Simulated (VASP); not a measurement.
Hf6TaO16 (a cell with a defect), 23 atoms in the cell. The cell holds a defect, 23 atoms: a = 7.471 Å, b = 6.784 Å, c = 7.336 Å, α = 63.75°, β = 65.72°, γ = 61.72°. 

* Program: VASP 6.6.1
* Task: single point
* Functional: LDA
* Potentials or basis: VASP PAW LDA potentials, release 64 (Hf_pv, Ta_pv, O)
* Cutoff: 520 eV
* k mesh: 1 × 1 × 1, shifted
* Occupations: fermi-dirac, width 0.01 eV
* Spin: no spin polarisation
* Dipole correction: no
* Charge: -3
* Further INCAR settings: ALGO = Normal; EDIFF = 1e-06; NBANDS = 100; NELECT = 170.0

Potentials or basis: VASP PAW LDA potentials, release 64 (Hf_pv, Ta_pv, O).

The run is started by

```console
$ cat potpaw_LDA.64/Hf_pv/POTCAR potpaw_LDA.64/Ta_pv/POTCAR potpaw_LDA.64/O/POTCAR > POTCAR
$ mpirun -np 1 vasp_std > vasp.out
```

Hardware: 1 thread of Intel Xeon 8259CL, with other jobs on the host.

**Question.** How long does it take, and how much memory?

**Answer.** Wall time 2.8 min on 1 thread of Intel Xeon 8259CL, with other jobs on the host, peak memory 0.33 GiB. Counts: scf iterations 16, k points 2.
